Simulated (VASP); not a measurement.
# ZrTiS3 (P4mm) in VASP: notebook

Runs on ZrTiS3. Level: PBE. Tasks: single point, relaxation of cell and atoms.

Program: VASP 6.6.1. These are calculated values, not measurements. Logs are shortened: lines on timing, memory, paths and dates and some standing lists are left out, and cuts for length are marked.

### Step 1. The cell of the first run

It takes space group P4mm (No. 99, tetragonal). Conventional cell: a = 4.267 Å, b = 4.267 Å, c = 5.244 Å, α = 90.00°, β = 90.00°, γ = 90.00°. Within 3.5 Å of Zr (site symmetry 4mm) lie 8 S at 2.68 to 3.22 Å. Within 2.5 Å of Ti (site symmetry 4mm) lie 5 S at 1.88 to 2.22 Å. Within 2.9 Å of S (site symmetry 2mm) lie 2 Ti at 2.22 Å and 2 Zr at 2.68 Å. S (site symmetry 4mm) has 1 Ti at 1.88 Å within 2.5 Å.

The cell was generated, and may not be a known phase.

### Step 2. Single point, PBE, collinear spin

INCAR reads:

```
SYSTEM = ZrTiS3
  ALGO = Normal
  EDIFF = 1E-6
  ENCUT = 500
  GGA = PE
  GGA_COMPAT = .FALSE.
  ISIF = 2
  ISMEAR = 0
  ISPIN = 2
  LASPH = .TRUE.
  LCHARG = .FALSE.
  LMAXMIX = 4
  LORBIT = 11
  LREAL = .FALSE.
  LWAVE = .FALSE.
  MAGMOM = 0 1 0 0 0
  NBANDS = 33
  NELM = 200
  PREC = Accurate
  SIGMA = 0.1
```

KPOINTS reads:

```
k-points
0
G
  4 4 4
  0 0 0
```

POSCAR reads:

```
ZrTiS3
1.0
    4.2669998700      0.0000000000      0.0000000000
    0.0000000000      4.2669998700      0.0000000000
    0.0000000000      0.0000000000      5.2441861100
Zr Ti S
1 1 3
Direct
    0.5000000000      0.5000000000      0.5708000100
    0.0000000000      0.0000000000      0.0000000000
    0.5000000000      0.0000000000      0.8805999800
    0.0000000000      0.5000000000      0.8805999800
    0.0000000000      0.0000000000      0.3580000100
```

Potentials or basis: VASP PAW PBE potentials, release 64 (Zr_sv, Ti_sv, S).

Command:

```
cat potpaw_PBE.64/Zr_sv/POTCAR potpaw_PBE.64/Ti_sv/POTCAR potpaw_PBE.64/S/POTCAR > POTCAR
mpirun -np 1 vasp_std > vasp.out
```

OUTCAR:

```text
SYSTEM = ZrTiS3
   EDIFF = 1E-6
   ENCUT = 500
   GGA = PE
   ISIF = 2
   ISMEAR = 0
   ISPIN = 2
   LASPH = .TRUE.
   LORBIT = 11
   LREAL = .FALSE.
   NELM = 200
   PREC = Accurate

 ion  position               nearest neighbor table
   1  0.500  0.500  0.571-   3 2.68   4 2.68   3 2.68   4 2.68   5 3.22   5 3.22   5 3.22   5 3.22

   2  0.000  0.000  0.000-   5 1.88   4 2.22   3 2.22   4 2.22   3 2.22
   3  0.500  0.000  0.881-   2 2.22   2 2.22   1 2.68   1 2.68
   4  0.000  0.500  0.881-   2 2.22   2 2.22   1 2.68   1 2.68
   5  0.000  0.000  0.358-   2 1.88   1 3.22   1 3.22   1 3.22   1 3.22

  LATTYP: Found a simple tetragonal cell.
 ALAT       =     4.2669998700
 C/A-ratio  =     1.2290101406

  Lattice vectors:

 A1 = (   4.2669998700,   0.0000000000,   0.0000000000)
 A2 = (   0.0000000000,   4.2669998700,   0.0000000000)
 A3 = (   0.0000000000,   0.0000000000,   5.2441861100)

Analysis of symmetry for initial positions (statically):
=====================================================================
 Subroutine PRICEL returns:
 Original cell was already a primitive cell.

 Routine SETGRP: Setting up the symmetry group for a
 simple tetragonal supercell.

 Subroutine GETGRP returns: Found  8 space group operations
 (whereof  8 operations were pure point group operations)
 out of a pool of 16 trial point group operations.

The static configuration has the point symmetry C_4v.

Analysis of symmetry for dynamics (positions and initial velocities):
=====================================================================
 Subroutine PRICEL returns:
 Original cell was already a primitive cell.

 Routine SETGRP: Setting up the symmetry group for a
 simple tetragonal supercell.

 Subroutine GETGRP returns: Found  8 space group operations
 (whereof  8 operations were pure point group operations)
 out of a pool of 16 trial point group operations.

The dynamic configuration has the point symmetry C_4v.

Analysis of structural, dynamic, and magnetic symmetry:
=====================================================================
 Subroutine PRICEL returns:
 Original cell was already a primitive cell.

 Routine SETGRP: Setting up the symmetry group for a
 simple tetragonal supercell.

 Subroutine GETGRP returns: Found  8 space group operations
 (whereof  8 operations were pure point group operations)
 out of a pool of 16 trial point group operations.

The overall configuration has the point symmetry C_4v.

 Subroutine INISYM returns: Found  8 space group operations
 (whereof  8 operations are pure point group operations),
 and found     1 'primitive' translations

----------------------------------------------------------------------------------------

                                     Primitive cell

  volume of cell :      95.4824

  direct lattice vectors                    reciprocal lattice vectors
     4.266999870  0.000000000  0.000000000     0.234356698  0.000000000  0.000000000
     0.000000000  4.266999870  0.000000000     0.000000000  0.234356698  0.000000000
     0.000000000  0.000000000  5.244186110     0.000000000  0.000000000  0.190687359

  length of vectors
     4.266999870  4.266999870  5.244186110     0.234356698  0.234356698  0.190687359

  position of ions in fractional coordinates (direct lattice)
     0.500000000  0.500000000  0.570800010
     0.000000000  0.000000000  0.000000000
     0.500000000  0.000000000  0.880599980
     0.000000000  0.500000000  0.880599980
     0.000000000  0.000000000  0.358000010

  ion indices of the primitive-cell ions
   primitive index   ion index
                 1           1
                 2           2
                 3           3
                 4           4
                 5           5

----------------------------------------------------------------------------------------

 KPOINTS: k-points

Automatic generation of k-mesh.
 Grid dimensions read from file:
 generate k-points for:    4    4    4

 Generating k-lattice:

  Cartesian coordinates                     Fractional coordinates (reciprocal lattice)
     0.058589175  0.000000000  0.000000000     0.250000000  0.000000000  0.000000000
     0.000000000  0.058589175  0.000000000     0.000000000  0.250000000  0.000000000
     0.000000000  0.000000000  0.047671840     0.000000000  0.000000000  0.250000000

  Length of vectors
     0.058589175  0.058589175  0.047671840

  Shift w.r.t. Gamma in fractional coordinates (k-lattice)
     0.000000000  0.000000000  0.000000000

 Subroutine IBZKPT returns following result:
 ===========================================

 Found     18 irreducible k-points:

 Following reciprocal coordinates:
            Coordinates               Weight
  0.000000  0.000000  0.000000      1.000000
  0.250000  0.000000  0.000000      4.000000
  0.500000  0.000000  0.000000      2.000000
  0.250000  0.250000  0.000000      4.000000
  0.500000  0.250000  0.000000      4.000000
  0.500000  0.500000  0.000000      1.000000
[... 10 lines left out ...]
  0.500000  0.250000  0.500000      4.000000
  0.500000  0.500000  0.500000      1.000000
   k-points           NKPTS =     18   k-points in BZ     NKDIM =     18   number of bands    NBANDS=     33
   number of dos      NEDOS =    301   number of ions     NIONS =      5
   total plane-waves  NPLWV =  40960
   dimension x,y,z NGX =    32 NGY =   32 NGZ =   40
   dimension x,y,z NGXF=    64 NGYF=   64 NGZF=   80
   ions per type =               1   1   3
   NGX,Y,Z   is equivalent  to a cutoff of  12.47, 12.47, 12.68 a.u.
   NGXF,Y,Z  is equivalent  to a cutoff of  24.93, 24.93, 25.36 a.u.
 SYSTEM =  ZrTiS3
   PREC   = accura    normal or accurate (medium, high low for compatibility)
   ISTART =      0    job   : 0-new  1-cont  2-samecut
   ICHARG =      2    charge: 1-file 2-atom 10-const
   ISPIN  =      2    spin polarized calculation?
   LNONCOLLINEAR =      F non collinear calculations
   LSORBIT =      F    spin-orbit coupling
   LASPH  =      T    aspherical Exc in radial PAW
   ENCUT  =  500.0 eV  36.75 Ry    6.06 a.u.   7.78  7.78  9.56*2*pi/ulx,y,z
   NELM   =    200;   NELMIN=  2; NELMDL= -5     # of ELM steps
   EDIFF  = 0.1E-05   stopping-criterion for ELM
   LREAL  =      F    real-space projection
   EDIFFG = 0.1E-04   stopping-criterion for IOM
   NSW    =      0    number of steps for IOM
   IBRION =     -1    ionic relax: 0-MD 1-quasi-New 2-CG
   NFREE  =      0    steps in history (QN), initial steepest desc. (CG)
   ISIF   =      2    stress and relaxation
   ISYM   =      2    0-nonsym 1-usesym 2-fastsym
   POTIM  = 0.5000    time-step for ionic-motion
   TEBEG  =    0.0;   TEEND  =   0.0 temperature during run
   PSTRESS=    0.0 pullay stress
   NELECT =      42.0000    total number of electrons
   NUPDOWN=      -1.0000    fix difference up-down
   EMIN   =  10.00;   EMAX   =-10.00  energy-range for DOS
   EFERMI =   0.00;   METHOD = LEGACY
   ISMEAR =     0;   SIGMA  =   0.10  broadening in eV -4-tet -1-fermi 0-gaus
   EFERMI_NEDOS =   21; number of points for ismear=-14 and -15
   IALGO  =     38    algorithm
   IMIX   =      4    mixing-type and parameters
     AMIX     =   0.40;   BMIX     =  1.00
     AMIX_MAG =   1.60;   BMIX_MAG =  1.00
  volume/ion in A,a.u.               =      19.10       128.87
  Fermi-wavevector in a.u.,A,eV,Ry     =   1.245040  2.352785 21.090742  1.550126
  Thomas-Fermi vector in A             =   2.379280
   LORBIT       =     11    0 simple, 1 ext, 2 COOP (PROOUT), +10 PAW based schemes
   GGA     = PE    functional components
   LHFCALC =     F    Hartree Fock is set to
   AEXX    =    0.0000 exact exchange contribution
   IVDW    =     0    specifies the selected vdW correction
   LEPSILON=     F    determine dielectric tensor
   LRPA    =     F    only Hartree local field effects (RPA)
 spin polarized calculation
 Gauss-broadening in eV      SIGMA  =   0.10
  energy-cutoff  :      500.00
  volume of cell :       95.48
 maximum number of plane-waves:      2448
 NGX is ok and might be reduce to    32

 number of electron      41.9999994 magnetization       1.2417799

 Free energy of the ion-electron system (eV)
  ---------------------------------------------------
  ext. energy  EPLUGINS =         0.00000000
  ---------------------------------------------------
  free energy    TOTEN  =       -31.06260666 eV

  energy without entropy =      -31.04536485  energy(sigma->0) =      -31.05398576

 E-fermi :   8.1722     XC(G=0): -10.3309

 val. band max:        8.1307999940   @ k =   0.5000   0.2500   0.2500
 cond. band min:       8.1760979777   @ k =   0.2500   0.2500   0.2500
 fundamental gap:      0.0452979837
 Fermi energy:         8.1721648055

 spin component 1

 k-point     1 :       0.0000    0.0000    0.0000
  band No.  band energies     occupation
      1     -49.1551      1.00000
      2     -42.4420      1.00000
      3     -25.8564      1.00000
      4     -25.5234      1.00000
      5     -25.5234      1.00000
      6     -20.5020      1.00000
[... 637 lines left out ...]
     32      14.3677      0.00000
     33      14.3677      0.00000
 Fermi energy:         8.1721648055

 spin component 2

 k-point     1 :       0.0000    0.0000    0.0000
  band No.  band energies     occupation
      1     -48.9935      1.00000
      2     -41.9953      1.00000
      3     -25.7237      1.00000
      4     -25.3469      1.00000
      5     -25.3469      1.00000
      6     -20.0511      1.00000
[... 637 lines left out ...]
     32      14.5228      0.00000
     33      14.5228      0.00000

------------------------ aborting loop because EDIFF is reached ----------------------------------------

  FORCE on cell =-STRESS in cart. coord.  units (eV):
  Direction    XX          YY          ZZ          XY          YZ          ZX
  --------------------------------------------------------------------------------------
  -------------------------------------------------------------------------------------
  Total        8.8427420      8.8427420     18.8978256      0.0000000      0.0000000      0.0000000
  in kB      148.3795946    148.3795946    317.1020602      0.0000000      0.0000000      0.0000000
  external PRESSURE =     204.6204165 kB  Pullay stress =       0.0000000 kB

 VOLUME and BASIS-vectors are now :
 -----------------------------------------------------------------------------
  energy-cutoff  :      500.00
  volume of cell :       95.48
      direct lattice vectors                 reciprocal lattice vectors
     4.266999870  0.000000000  0.000000000     0.234356698  0.000000000  0.000000000
     0.000000000  4.266999870  0.000000000     0.000000000  0.234356698  0.000000000
     0.000000000  0.000000000  5.244186110     0.000000000  0.000000000  0.190687359

 POSITION                                       TOTAL-FORCE (eV/Angst)
 -----------------------------------------------------------------------------------
      2.13350      2.13350      2.99338        -0.000000     -0.000000      1.538467
      0.00000      0.00000      0.00000        -0.000000      0.000000     -8.263234
      2.13350      0.00000      4.61803         0.000000      0.000000     -1.954951
      0.00000      2.13350      4.61803         0.000000      0.000000     -1.954951
      0.00000      0.00000      1.87742        -0.000000      0.000000     10.634670
 -----------------------------------------------------------------------------------
    total drift:                                0.000000      0.000000      0.000251

  FREE ENERGIE OF THE ION-ELECTRON SYSTEM (eV)
  ---------------------------------------------------
  free  energy   TOTEN  =       -31.0626066593 eV

  energy  without entropy=      -31.0453648528  energy(sigma->0) =      -31.05398576

 total charge

# of ion       s       p       d       tot
------------------------------------------
    1        2.109   5.929   1.629   9.668
    2        2.289   6.304   2.386  10.979
    3        1.341   2.500   0.000   3.841
    4        1.341   2.500   0.000   3.841
    5        1.364   2.495   0.000   3.859
--------------------------------------------------
tot          8.444  19.730   4.014  32.188

 magnetization (x)

# of ion       s       p       d       tot
------------------------------------------
    1        0.015   0.004   0.684   0.702
    2        0.005   0.003   0.167   0.175
    3       -0.001  -0.017   0.000  -0.018
    4       -0.001  -0.017   0.000  -0.018
    5        0.000  -0.015   0.000  -0.015
--------------------------------------------------
tot          0.018  -0.041   0.851   0.827
```

It took 1.9 min on 1 thread of Oxide Virtual Turin-like, shared host; peak memory 0.24 GiB.

What came out:

| Property | Result |
| --- | --- |
| Free energy | -31.0626 eV |
| Pressure | 20.5 GPa |
| Largest force | 10.635 eV/Å |
| Net moment | 1.24 μB per cell |
| Site moments | Zr +0.70; Ti +0.17; S -0.02, -0.01 (each value once) μB |
| Valence electrons inside the program's atomic spheres | Zr 9.67; Ti 10.98; S 3.84, 3.86 (each value once) |

Forces in eV/Å, atoms in the order of the input:
```
Zr   0.000  0.000  1.538
Ti   0.000  0.000 -8.263
S    0.000  0.000 -1.955
S    0.000  0.000 -1.955
S    0.000  0.000 10.635
```

Levels at points of the mesh, in eV from the Fermi level:
Spin up:
```csv
k point,band 20,band 21,band 22,band 23,band 24,band 25
"(0.00, 0.00, 0.00)",-2.36,-1.24,-0.51,0.43,0.54,0.55
"(0.50, 0.00, 0.00)",-3.60,-0.20,-0.13,0.50,0.55,1.14
"(0.50, 0.50, 0.00)",-1.76,-0.67,0.00,0.20,0.20,1.16
"(0.00, 0.00, 0.50)",-1.96,-1.02,-0.55,0.19,1.51,1.51
"(0.50, 0.00, 0.50)",-2.49,-0.55,0.16,0.24,0.37,0.59
"(0.50, 0.50, 0.50)",-1.72,-0.60,0.39,0.44,0.44,0.56
```
Spin down:
```csv
k point,band 18,band 19,band 20,band 21,band 22,band 23
"(0.00, 0.00, 0.00)",-3.41,-2.27,-2.27,-0.94,0.56,0.80
"(0.50, 0.00, 0.00)",-4.25,-4.20,-3.53,0.24,0.59,0.79
"(0.50, 0.50, 0.00)",-3.91,-3.91,-1.61,-0.49,0.49,0.49
"(0.00, 0.00, 0.50)",-3.88,-1.91,-1.91,-0.73,0.52,0.73
"(0.50, 0.00, 0.50)",-3.81,-3.69,-2.44,-0.06,0.60,0.77
"(0.50, 0.50, 0.50)",-2.77,-2.77,-1.57,0.06,0.62,0.62
```

Caveat: the k points lie up to 0.37 Å⁻¹ apart; forces of over 1 eV/Å act on the atoms, so gaps and moduli don't describe the material at rest.

(Part 1 of 2 ends here.)
